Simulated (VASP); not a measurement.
# SiB: relaxation of cell and atoms with PBE

The system is SiB.

```xyz
2
Lattice="3.0868 0.0000 0.0000 -1.5434 2.6732 0.0000 0.0000 0.0000 2.7426" Properties=species:S:1:pos:R:3 pbc="T T T"
Si    0.0000    0.0000    0.0000
B     0.0000    1.7821    1.3713
```

The cell was generated, and may not be a known phase.

- Program: VASP 6.6.1
- Task: relaxation of cell and atoms
- Functional: PBE
- Potentials or basis: VASP PAW PBE potentials, release 64 (Si, B)
- Cutoff: 500 eV
- k mesh: 7 × 7 × 7
- Occupations: gaussian, width 0.2 eV
- Spin: no spin polarisation
- Dipole correction: no
- Further INCAR settings: ALGO = Normal; EDIFF = 1e-07; IBRION = 2; EDIFFG = -0.08; NSW = 36; ISIF = 3

```json
{
 "Relaxed volume": "10.83 Å³/atom",
 "Relaxed cell": "a = 3.186 Å, b = 3.186 Å, c = 2.464 Å, α = 90.00°, β = 90.00°, γ = 120.00°",
 "Space group after relaxing (to 0.1 Å)": "P-6m2 (No. 187)",
 "Pressure after relaxing": "0.0 GPa",
 "Band gap on the k mesh": "zero (an odd number of electrons rules out a gap without spin polarisation)"
}
```

Stress tensor (GPa, compression positive):
```
-0.29  0.00  0.00
 0.00 -0.29  0.00
 0.00  0.00  0.45
```

Final structure:
```
CELL_PARAMETERS angstrom
3.18570 0.00000 0.00000
-1.59285 2.75889 0.00000
0.00000 0.00000 2.46374
ATOMIC_POSITIONS crystal
Si 0.00000 0.00000 0.00000
B 0.33333 0.66667 0.50000
```

Levels at points of the mesh, in eV from the Fermi level:
```csv
k point,band 1,band 2,band 3,band 4,band 5,band 6,band 7
"(0.00, 0.00, 0.00)",-14.84,-0.83,-0.83,3.64,4.04,4.30,4.30
```

Run time: 17 s on 1 thread of Intel Xeon 8481C (shared host), peak memory 0.13 GiB.

Caveat: an odd number of electrons without spin polarisation forces a metal; a magnetic or distorted state may lie lower.
